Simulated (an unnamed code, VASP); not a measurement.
## Pt: VASP beside the unnamed code

INCAR

```
ALGO     = Normal         # electronic algorithm
EDIFF    = 1E-6           # SCF threshold, eV
ENCUT    = 520            # plane-wave cutoff, eV
GGA      = CA             # functional
ISIF     = 2              # what is computed and relaxed
ISMEAR   = 0              # smearing method
LASPH    = T              # aspherical terms in the spheres
LCHARG   = F              # write CHGCAR
LREAL    = F              # projectors in reciprocal space
LWAVE    = F              # write WAVECAR
NBANDS   = 11             # bands
NELM     = 60             # most SCF steps
PREC     = Accurate       # precision mode
SIGMA    = 0.15           # smearing width, eV
```

Contents of KPOINTS:

```
k-points
0
Gamma
  22 22 22
```

Contents of POSCAR:

```
Pt
1.0
    0.0000000000      2.1287005443      1.5631048096
    2.1287005443      0.0000000000      1.5631048096
    2.1287005443      2.1287005443      0.0000000000
Pt
1
Direct
    0.0000000000      0.0000000000      0.0000000000
```

Input for the unnamed code:

```yaml
crystal:
  lattice:
    - [0.0, 2.1287005443, 1.5631048096]
    - [2.1287005443, 0.0, 1.5631048096]
    - [2.1287005443, 2.1287005443, 0.0]
  atoms:
    - { symbol: Pt, position: [0.0, 0.0, 0.0] }
basis:
  ecutwfc: 420
kpoints:
  mp_grid: { grid: [22, 22, 22] }
hamiltonian:
  xc: lda
  pseudopotentials: { kind: paw, paw: { folder: soft_1 } }
scf:
  occupations: { method: gaussian, width: 0.15 }
output:
  forces: true
  stress: true
  eigenvalues: true
```

Alike in both runs: task single point; functional LDA; k mesh 22 × 22 × 22; occupations gaussian, width 0.15 eV; no spin polarisation.

```csv
,VASP,unnamed code
version,VASP 6.6.1,unnamed code
potentials or method,"VASP PAW LDA potentials, release 64 (Pt), cutoff 520 eV","scalar-relativistic, plane waves, PAW"
valence electrons in the cell,10,18
```

VASP gave:

```
gap on the k mesh at the Fermi level (eV)                     : none
pressure (GPa)                                                : 18.5
traceless stress, the component that is largest in VASP (GPa) : 3.14
```

Problem. What did the unnamed code give for the same quantities?

Solution. gap on the k mesh at the Fermi level (eV): none; pressure (GPa): 17.5; traceless stress, the component that is largest in VASP (GPa): 3.15.

LDA's correlation is that of Perdew and Zunger in VASP and of Perdew and Wang (1992) in the unnamed code. A gap of «none» marks a metal or a gap that the smearing closes. VASP's potentials hold 10 valence electrons a cell and the unnamed code's 18, so a difference there can come from the potentials and not from the codes.

Spin-orbit coupling is off throughout.

Time and hardware:

- unnamed code: 4.5 s of wall time on 1 thread of an Intel Xeon 6975P-C (Granite Rapids), started by `dft run input.yaml --threads 1 --pin off --max-ram 2048MiB --backend cpu --events-out ev --progress --plain --runs-dir out`.

Each run was timed once on a host shared with other jobs, which can slow it. A run may also have computed things that aren't shown. The unnamed code was a development build.
